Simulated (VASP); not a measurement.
Wanted: the native input for a VASP 6.6.1 run.

```yaml
Task: single point
Functional: r2SCAN
Potentials_or_basis: VASP PAW PBE potentials, release 64 (Ni, O)
Cutoff: 520 eV
k_mesh: 14 × 14 × 14
Occupations: fermi-dirac, width 0.1 eV
Spin: no spin polarisation
Dipole_correction: no
Further_INCAR_settings: ALGO = Normal; EDIFF = 1e-06; NBANDS = 15
```

Crystal: NiO (rock salt type).

```
CELL_PARAMETERS angstrom
0.00000 2.04457 2.04457
2.04457 0.00000 2.04457
2.04457 2.04457 0.00000
ATOMIC_POSITIONS crystal
Ni 0.00000 0.00000 0.00000
O 0.50000 0.50000 0.50000
```

The input as run:

POSCAR

```
NiO
1.0
    0.0000000000      2.0445720710      2.0445720710
    2.0445720710      0.0000000000      2.0445720710
    2.0445720710      2.0445720710      0.0000000000
Ni O
1 1
Direct
    0.0000000000      0.0000000000      0.0000000000
    0.5000000000      0.5000000000      0.5000000000
```

INCAR.step1

```
PREC     = Accurate       # precision mode
ENCUT    = 520            # plane-wave cutoff, eV
ISMEAR   = -1             # smearing method
SIGMA    = 0.1            # smearing width, eV
LREAL    = F              # projectors in reciprocal space
LASPH    = T              # aspherical terms in the spheres
NELM     = 80             # most SCF steps
NBANDS   = 15             # bands
GGA      = PE             # functional
ALGO     = Normal         # electronic algorithm
EDIFF    = 1E-4           # SCF threshold, eV
LWAVE    = T              # write WAVECAR
LCHARG   = F              # write CHGCAR
```

INCAR.step2

```
PREC     = Accurate       # precision mode
ENCUT    = 520            # plane-wave cutoff, eV
EDIFF    = 1E-6           # SCF threshold, eV
ISMEAR   = -1             # smearing method
SIGMA    = 0.1            # smearing width, eV
LREAL    = F              # projectors in reciprocal space
LASPH    = T              # aspherical terms in the spheres
NELM     = 80             # most SCF steps
ALGO     = Normal         # electronic algorithm
ISIF     = 2              # what is computed and relaxed
LWAVE    = F              # write WAVECAR
LCHARG   = F              # write CHGCAR
METAGGA  = R2SCAN         # meta-GGA
LMIXTAU  = T            
NBANDS   = 15             # bands
ISTART   = 1
```

KPOINTS

```
Automatic mesh
0
Gamma
  14 14 14
```

Potentials or basis: VASP PAW PBE potentials, release 64 (Ni, O).

The run is started by

```bash
$ cat potpaw_PBE.64/Ni/POTCAR potpaw_PBE.64/O/POTCAR > POTCAR
$ cp INCAR.step1 INCAR
$ mpirun -np 1 vasp_std > vasp.out
$ cp INCAR.step2 INCAR
$ mpirun -np 1 vasp_std > vasp.out
```

Results of the run:

* Pressure: 4.4 GPa
* Band gap on the k mesh: zero (band 8 reaches 10.22 eV, above the bottom of band 9 at 7.11 eV)

Caveat: the PAW data sets were made with another functional, which shifts forces and pressure a little; the run has no spin polarisation; semilocal functionals often make such compounds metallic where correlation or magnetic order opens a gap, which also shifts bond lengths.

Wall time 37 s on 1 thread of Intel(R) Xeon(R) 6975P-C (Granite Rapids) (shared host), peak memory 0.15 GiB.
